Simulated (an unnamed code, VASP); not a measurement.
Two plane-wave programs on TiSi

```
CELL_PARAMETERS angstrom
0.00000 3.60569 0.00000
-3.79316 0.00000 0.00000
0.00000 0.00000 4.13199
ATOMIC_POSITIONS crystal
Ti 0.02273 0.98716 0.02718
Ti 0.47727 0.01284 0.57429
Si 0.97405 0.48161 0.50632
Si 0.52595 0.51839 0.09521
```

Alike in both runs: task single point; functional PBEsol; k mesh 10 × 10 × 8; occupations gaussian, width 0.15 eV; no spin polarisation.

|  | VASP | unnamed code |
| --- | --- | --- |
| version | VASP 6.6.1 | unnamed code |
| potentials or method | VASP PAW PBE potentials, release 64 (Ti_sv, Si) | scalar-relativistic, plane waves, PAW |
| plane-wave cutoff (eV) | 500 | 420 |
| valence electrons in the cell | 32 | 32 |

The unnamed code gave:

- gap on the k mesh at the Fermi level (eV): none
- pressure (GPa): 3.2
- traceless stress, the component that is largest in VASP (GPa): -4.94
- rms of the force components (eV/Å): 0.974

Question: Estimate VASP's values.

Answer: gap on the k mesh at the Fermi level (eV): none; pressure (GPa): 3.2; traceless stress, the component that is largest in VASP (GPa): -4.90; rms of the force components (eV/Å): 0.974.

VASP's potentials were made for PBE, not for PBEsol. Atom by atom the forces differ by 0.002 eV/Å (rms over components). A gap of «none» marks a metal or a gap that the smearing closes.

Cost of the runs:

|  | VASP | unnamed code |
| --- | --- | --- |
| wall time | not given | 62 s |
| run on | 1 core | 1 thread |
| processor | virtual AMD Turin | Intel Xeon at 2.5 GHz (Skylake/Cascade Lake) |
| launch command | `mpirun -np 1 vasp_std > vasp.out` | `dft run input.yaml --threads 1 --pin off --max-ram 2560MiB --backend cpu --events-out ev --progress --plain --runs-dir out` |

Each time is that of a single run on a host shared with other jobs, which can slow it. A run may also have computed things that aren't shown. The unnamed code was a development build. These times show the scale of the cost.
